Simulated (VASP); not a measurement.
A run of VASP 6.6.1:

INCAR

```
SYSTEM = SnSe2
PREC = Accurate ; ENCUT = 400
EDIFF = 1E-6 ; ISMEAR = 0
SIGMA = 0.02 ; LREAL = .False.
LASPH = .True. ; NELM = 120
ALGO = Normal ; ISIF = 2
LWAVE = .False. ; LCHARG = .False.
LDIPOL = .True. ; IDIPOL = 3
DIPOL = 0.5 0.5 0.500 ; GGA = PE
IVDW = 12 ; NBANDS = 20
GGA_COMPAT = .False. ; NELMDL = -8
```

KPOINTS

```
regular mesh
0
Gamma
  9 9 1
  0 0 0
```

File POSCAR:

```
SnSe2
1.0
    4.0550000000      0.0000000000      0.0000000000
   -2.0275000000      3.5117330123      0.0000000000
    0.0000000000      0.0000000000     32.3737046298
Se Sn
2 1
Direct
    0.6666666667      0.3333333333      0.4467160147
    0.3333333333      0.6666666667      0.5532839853
    0.0000000000      0.0000000000      0.5000000000
```

Potentials or basis: VASP PAW PBE potentials, release 64 (Se, Sn_d).

Run with:

```sh
$ cat potpaw_PBE.64/Se/POTCAR potpaw_PBE.64/Sn_d/POTCAR > POTCAR
$ mpirun -np 1 vasp_std > vasp.out
```

Hardware: 1 thread of Intel Xeon 8481C (shared host).

Q: Estimate the wall time of this run.

A: Wall time 120 s on 1 thread of Intel Xeon 8481C, with other jobs on the host, peak memory 0.45 GiB. Counts: scf iterations 23, k points 12.
